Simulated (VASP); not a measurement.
# CsH2 (Pnnm) in VASP: single point with PBE

Aim: the single point of CsH2 with PBE.

Program: VASP 6.6.1. These are calculated values, not measurements. Logs are shortened: lines on timing, memory, paths and dates and some standing lists are left out, and cuts for length are marked.

## 1. The cell of the first run

It takes space group Pnnm (No. 58, orthorhombic). Conventional cell: a = 7.179 Å, b = 8.023 Å, c = 4.632 Å, α = 90.00°, β = 90.00°, γ = 90.00°. Cs (site symmetry 2/m) has 6 H at 3.22 Å within 4.2 Å. H (site symmetry m) has 3 Cs at 3.22 Å within 4.2 Å.

## 2. Single point, PBE (atoms taken out)

INCAR

```
SYSTEM = CsH2
ALGO = Normal
EDIFF = 1E-6
ENCUT = 500
GGA = PE
GGA_COMPAT = .FALSE.
ISIF = 2
ISMEAR = 0
LASPH = .TRUE.
LCHARG = .FALSE.
LREAL = .FALSE.
LWAVE = .FALSE.
NBANDS = 20
NELM = 120
PREC = Accurate
SIGMA = 0.1
```

KPOINTS

```
k-points
0
G
  4 2 4
  0 0 0
```

POSCAR

```
CsH2
1.0
    7.1794214100      0.0000000000      0.0000000000
    0.0000000000      8.0226597700      0.0000000000
    0.0000000000      0.0000000000      4.6318847800
Cs H
2 4
Direct
    0.0000000000      0.0000000000      0.0000000000
    0.5000000000      0.5000000000      0.5000000000
    0.7500000000      0.6666666700      0.0000000000
    0.7500000000      0.1666666700      0.5000000000
    0.2500000000      0.8333333300      0.5000000000
    0.2500000000      0.3333333300      0.0000000000
```

Potentials or basis: VASP PAW PBE potentials, release 64 (Cs_sv, H).

On the command line:

```console
> cat potpaw_PBE.64/Cs_sv/POTCAR potpaw_PBE.64/H/POTCAR > POTCAR
> mpirun -np 1 vasp_std > vasp.out
```

OUTCAR:

```text
SYSTEM = CsH2
   EDIFF = 1E-6
   ENCUT = 500
   GGA = PE
   ISIF = 2
   ISMEAR = 0
   LASPH = .TRUE.
   LREAL = .FALSE.
   NELM = 120
   PREC = Accurate

 ion  position               nearest neighbor table
   1  0.000  0.000  0.000-
   2  0.500  0.500  0.500-
   3  0.750  0.667  0.000-
   4  0.750  0.167  0.500-
   5  0.250  0.833  0.500-
   6  0.250  0.333  0.000-

  LATTYP: Found a simple orthorhombic cell.
 ALAT       =     4.6318847800
 B/A-ratio  =     1.5500000002
 C/A-ratio  =     1.7320508068

  Lattice vectors:

 A1 = (   0.0000000000,   0.0000000000,   4.6318847800)
 A2 = (   7.1794214100,   0.0000000000,   0.0000000000)
 A3 = (   0.0000000000,   8.0226597700,   0.0000000000)

Analysis of symmetry for initial positions (statically):
=====================================================================
 Subroutine PRICEL returns:
 Original cell was already a primitive cell.

 Routine SETGRP: Setting up the symmetry group for a
 simple orthorhombic supercell.

 Subroutine GETGRP returns: Found  8 space group operations
 (whereof  4 operations were pure point group operations)
 out of a pool of  8 trial point group operations.

The static configuration has the point symmetry C_2h.
 The point group associated with its full space group is D_2h.

Analysis of symmetry for dynamics (positions and initial velocities):
=====================================================================
 Subroutine PRICEL returns:
 Original cell was already a primitive cell.

 Routine SETGRP: Setting up the symmetry group for a
 simple orthorhombic supercell.

 Subroutine GETGRP returns: Found  8 space group operations
 (whereof  4 operations were pure point group operations)
 out of a pool of  8 trial point group operations.

The dynamic configuration has the point symmetry C_2h.
 The point group associated with its full space group is D_2h.

 Subroutine INISYM returns: Found  8 space group operations
 (whereof  4 operations are pure point group operations),
 and found     1 'primitive' translations

----------------------------------------------------------------------------------------

                                     Primitive cell

  volume of cell :     266.7876

  direct lattice vectors                    reciprocal lattice vectors
     7.179421410  0.000000000  0.000000000     0.139286990  0.000000000  0.000000000
     0.000000000  8.022659770  0.000000000     0.000000000  0.124646941  0.000000000
     0.000000000  0.000000000  4.631884780     0.000000000  0.000000000  0.215894835

  length of vectors
     7.179421410  8.022659770  4.631884780     0.139286990  0.124646941  0.215894835

  position of ions in fractional coordinates (direct lattice)
     0.000000000  0.000000000  0.000000000
     0.500000000  0.500000000  0.500000000
     0.750000000  0.666666670  0.000000000
     0.750000000  0.166666670  0.500000000
     0.250000000  0.833333330  0.500000000
     0.250000000  0.333333330  0.000000000

  ion indices of the primitive-cell ions
   primitive index   ion index
                 1           1
                 2           2
                 3           3
                 4           4
                 5           5
                 6           6

----------------------------------------------------------------------------------------

 KPOINTS: k-points

Automatic generation of k-mesh.
 Grid dimensions read from file:
 generate k-points for:    4    2    4

 Generating k-lattice:

  Cartesian coordinates                     Fractional coordinates (reciprocal lattice)
     0.034821748  0.000000000  0.000000000     0.250000000  0.000000000  0.000000000
     0.000000000  0.062323471  0.000000000     0.000000000  0.500000000  0.000000000
     0.000000000  0.000000000  0.053973709     0.000000000  0.000000000  0.250000000

  Length of vectors
     0.034821748  0.062323471  0.053973709

  Shift w.r.t. Gamma in fractional coordinates (k-lattice)
     0.000000000  0.000000000  0.000000000

 Subroutine IBZKPT returns following result:
 ===========================================

 Found     18 irreducible k-points:

 Following reciprocal coordinates:
            Coordinates               Weight
  0.000000  0.000000  0.000000      1.000000
  0.250000  0.000000  0.000000      2.000000
  0.500000  0.000000  0.000000      1.000000
  0.000000  0.500000  0.000000      1.000000
  0.250000  0.500000  0.000000      2.000000
  0.500000  0.500000  0.000000      1.000000
[... 10 lines left out ...]
  0.250000  0.500000  0.500000      2.000000
  0.500000  0.500000  0.500000      1.000000
   k-points           NKPTS =     18   k-points in BZ     NKDIM =     18   number of bands    NBANDS=     20
   number of dos      NEDOS =    301   number of ions     NIONS =      6
   total plane-waves  NPLWV = 116640
   dimension x,y,z NGX =    54 NGY =   60 NGZ =   36
   dimension x,y,z NGXF=   108 NGYF=  120 NGZF=   72
   ions per type =               2   4
   NGX,Y,Z   is equivalent  to a cutoff of  12.50, 12.43, 12.92 a.u.
   NGXF,Y,Z  is equivalent  to a cutoff of  25.01, 24.87, 25.84 a.u.
 SYSTEM =  CsH2
   PREC   = accura    normal or accurate (medium, high low for compatibility)
   ISTART =      0    job   : 0-new  1-cont  2-samecut
   ICHARG =      2    charge: 1-file 2-atom 10-const
   ISPIN  =      1    spin polarized calculation?
   LNONCOLLINEAR =      F non collinear calculations
   LSORBIT =      F    spin-orbit coupling
   LASPH  =      T    aspherical Exc in radial PAW
   ENCUT  =  500.0 eV  36.75 Ry    6.06 a.u.  13.09 14.63  8.44*2*pi/ulx,y,z
   NELM   =    120;   NELMIN=  2; NELMDL= -5     # of ELM steps
   EDIFF  = 0.1E-05   stopping-criterion for ELM
   LREAL  =      F    real-space projection
   EDIFFG = 0.1E-04   stopping-criterion for IOM
   NSW    =      0    number of steps for IOM
   IBRION =     -1    ionic relax: 0-MD 1-quasi-New 2-CG
   NFREE  =      0    steps in history (QN), initial steepest desc. (CG)
   ISIF   =      2    stress and relaxation
   ISYM   =      2    0-nonsym 1-usesym 2-fastsym
   POTIM  = 0.5000    time-step for ionic-motion
   TEBEG  =    0.0;   TEEND  =   0.0 temperature during run
   PSTRESS=    0.0 pullay stress
   NELECT =      22.0000    total number of electrons
   NUPDOWN=      -1.0000    fix difference up-down
   EMIN   =  10.00;   EMAX   =-10.00  energy-range for DOS
   EFERMI =   0.00;   METHOD = LEGACY
   ISMEAR =     0;   SIGMA  =   0.10  broadening in eV -4-tet -1-fermi 0-gaus
   EFERMI_NEDOS =   21; number of points for ismear=-14 and -15
   IALGO  =     38    algorithm
   IMIX   =      4    mixing-type and parameters
     AMIX     =   0.40;   BMIX     =  1.00
     AMIX_MAG =   1.60;   BMIX_MAG =  1.00
  volume/ion in A,a.u.               =      44.46       300.06
  Fermi-wavevector in a.u.,A,eV,Ry     =   0.712569  1.346561  6.908429  0.507755
  Thomas-Fermi vector in A             =   1.799979
   LORBIT       =      0    0 simple, 1 ext, 2 COOP (PROOUT), +10 PAW based schemes
   GGA     = PE    functional components
   LHFCALC =     F    Hartree Fock is set to
   AEXX    =    0.0000 exact exchange contribution
   IVDW    =     0    specifies the selected vdW correction
   LEPSILON=     F    determine dielectric tensor
   LRPA    =     F    only Hartree local field effects (RPA)
 non-spin polarized calculation
 Gauss-broadening in eV      SIGMA  =   0.10
  energy-cutoff  :      500.00
  volume of cell :      266.79
 maximum number of plane-waves:      6804
 NGX is ok and might be reduce to    54

 number of electron      22.0000000 magnetization

 Free energy of the ion-electron system (eV)
  ---------------------------------------------------
  ext. energy  EPLUGINS =         0.00000000
  ---------------------------------------------------
  free energy    TOTEN  =       -10.43382359 eV

  energy without entropy =      -10.35112304  energy(sigma->0) =      -10.39247331

 E-fermi :  -3.0545     XC(G=0):  -5.1345

 val. band max:       -3.0561803562   @ k =   0.2500   0.0000   0.0000
 cond. band min:      -3.0519046075   @ k =   0.5000   0.5000   0.0000
 fundamental gap:      0.0042757487
 Fermi energy:        -3.0544930408

 k-point     1 :       0.0000    0.0000    0.0000
  band No.  band energies     occupation
      1     -23.6174      2.00000
      2     -23.6139      2.00000
      3     -10.4696      2.00000
      4     -10.4682      2.00000
      5     -10.3937      2.00000
      6     -10.3776      2.00000
[... 12 lines left out ...]
     19       3.9292      0.00000
     20       3.9843      0.00000

 k-point     2 :       0.2500    0.0000    0.0000
  band No.  band energies     occupation
      1     -23.6169      2.00000
      2     -23.6144      2.00000
      3     -10.4594      2.00000
      4     -10.4564      2.00000
      5     -10.4066      2.00000
      6     -10.3911      2.00000
[... 12 lines left out ...]
     19       3.9278      0.00000
     20       3.9359      0.00000

 k-point     3 :       0.5000    0.0000    0.0000
  band No.  band energies     occupation
      1     -23.6156      2.00000
      2     -23.6156      2.00000
      3     -10.4363      2.00000
      4     -10.4363      2.00000
      5     -10.4227      2.00000
      6     -10.4227      2.00000
[... 12 lines left out ...]
     19       3.9916      0.00000
     20       3.9916      0.00000

 k-point     4 :       0.0000    0.5000    0.0000
  band No.  band energies     occupation
      1     -23.6157      2.00000
      2     -23.6157      2.00000
      3     -10.4327      2.00000
      4     -10.4327      2.00000
      5     -10.4241      2.00000
      6     -10.4241      2.00000
[... 291 lines left out ...]
 k-point    17 :       0.2500    0.5000    0.5000
  band No.  band energies     occupation
      1     -23.5976      2.00000
      2     -23.5976      2.00000
      3     -10.6338      2.00000
      4     -10.6338      2.00000
      5     -10.3877      2.00000
      6     -10.3877      2.00000
[... 12 lines left out ...]
     19       3.7650      0.00000
     20       3.7650      0.00000

 k-point    18 :       0.5000    0.5000    0.5000
  band No.  band energies     occupation
      1     -23.5975      2.00000
      2     -23.5975      2.00000
      3     -10.6312      2.00000
      4     -10.6312      2.00000
      5     -10.3903      2.00000
      6     -10.3903      2.00000
[... 12 lines left out ...]
     19       4.0614      0.00000
     20       4.0615      0.00000

------------------------ aborting loop because EDIFF is reached ----------------------------------------

  FORCE on cell =-STRESS in cart. coord.  units (eV):
  Direction    XX          YY          ZZ          XY          YZ          ZX
  --------------------------------------------------------------------------------------
  -------------------------------------------------------------------------------------
  Total       -1.9791710     -2.0048892     -1.0336269     -0.0000000      0.0000000      0.0000000
  in kB      -11.8857979    -12.0402468     -6.2073872     -0.0000000      0.0000000      0.0000000
  external PRESSURE =     -10.0444773 kB  Pullay stress =       0.0000000 kB

 VOLUME and BASIS-vectors are now :
 -----------------------------------------------------------------------------
  energy-cutoff  :      500.00
  volume of cell :      266.79
      direct lattice vectors                 reciprocal lattice vectors
     7.179421410  0.000000000  0.000000000     0.139286990  0.000000000  0.000000000
     0.000000000  8.022659770  0.000000000     0.000000000  0.124646941  0.000000000
     0.000000000  0.000000000  4.631884780     0.000000000  0.000000000  0.215894835

 POSITION                                       TOTAL-FORCE (eV/Angst)
 -----------------------------------------------------------------------------------
      0.00000      0.00000      0.00000         0.000000     -0.000000     -0.000000
      3.58971      4.01133      2.31594         0.000000     -0.000000     -0.000000
      5.38457      5.34844      0.00000        -0.090420     -0.025284     -0.000000
      5.38457      1.33711      2.31594         0.090420     -0.025284      0.000000
      1.79486      6.68555      2.31594        -0.090420      0.025284     -0.000000
      1.79486      2.67422      0.00000         0.090420      0.025284     -0.000000
 -----------------------------------------------------------------------------------
    total drift:                                0.000000      0.000000      0.000000

  FREE ENERGIE OF THE ION-ELECTRON SYSTEM (eV)
  ---------------------------------------------------
  free  energy   TOTEN  =       -10.4338235851 eV

  energy  without entropy=      -10.3511230422  energy(sigma->0) =      -10.39247331
```

It took 76 s on 1 thread of Intel Xeon 8481C, shared host; peak memory 0.35 GiB.

Results:

```yaml
Free_energy: -10.4338 eV
Pressure: -1.0 GPa
Largest_force: 0.094 eV/Å
Band_gap_on_the_k_mesh: zero (bands 11 and 12 overlap by 0.30 eV)
```

Forces on the atoms (eV/Å):
```
Cs   0.000  0.000  0.000
Cs   0.000  0.000  0.000
H   -0.090 -0.025  0.000
H    0.090 -0.025  0.000
H   -0.090  0.025  0.000
H    0.090  0.025  0.000
```

Levels at points of the mesh, in eV from the Fermi level:
| k point | band 7 | band 8 | band 9 | band 10 | band 11 | band 12 | band 13 | band 14 |
| --- | --- | --- | --- | --- | --- | --- | --- | --- |
| (0.00, 0.00, 0.00) | -7.24 | -7.23 | -0.90 | -0.28 | 0.10 | 0.17 | 4.23 | 4.40 |
| (0.50, 0.00, 0.00) | -7.24 | -7.24 | -0.42 | -0.42 | -0.08 | -0.08 | 4.74 | 4.74 |
| (0.00, 0.50, 0.00) | -7.24 | -7.24 | -0.51 | -0.51 | 0.01 | 0.01 | 4.82 | 4.82 |
| (0.50, 0.50, 0.00) | -7.24 | -7.24 | -0.48 | -0.48 | 0.00 | 0.00 | 4.64 | 4.64 |
| (0.00, 0.00, 0.50) | -7.31 | -7.31 | -0.11 | -0.11 | -0.09 | -0.09 | 5.03 | 5.03 |
| (0.50, 0.00, 0.50) | -7.31 | -7.31 | -0.37 | -0.37 | 0.20 | 0.20 | 4.47 | 4.47 |
| (0.00, 0.50, 0.50) | -7.31 | -7.31 | -0.28 | -0.28 | 0.11 | 0.11 | 4.34 | 4.34 |
| (0.50, 0.50, 0.50) | -7.31 | -7.31 | -0.21 | -0.21 | 0.03 | 0.03 | 4.60 | 4.60 |

Caveat: the k points lie up to 0.39 Å⁻¹ apart; the cell differs from its parent crystal (atoms taken out); spin-orbit coupling is left out, which moves the levels of the heavy elements.
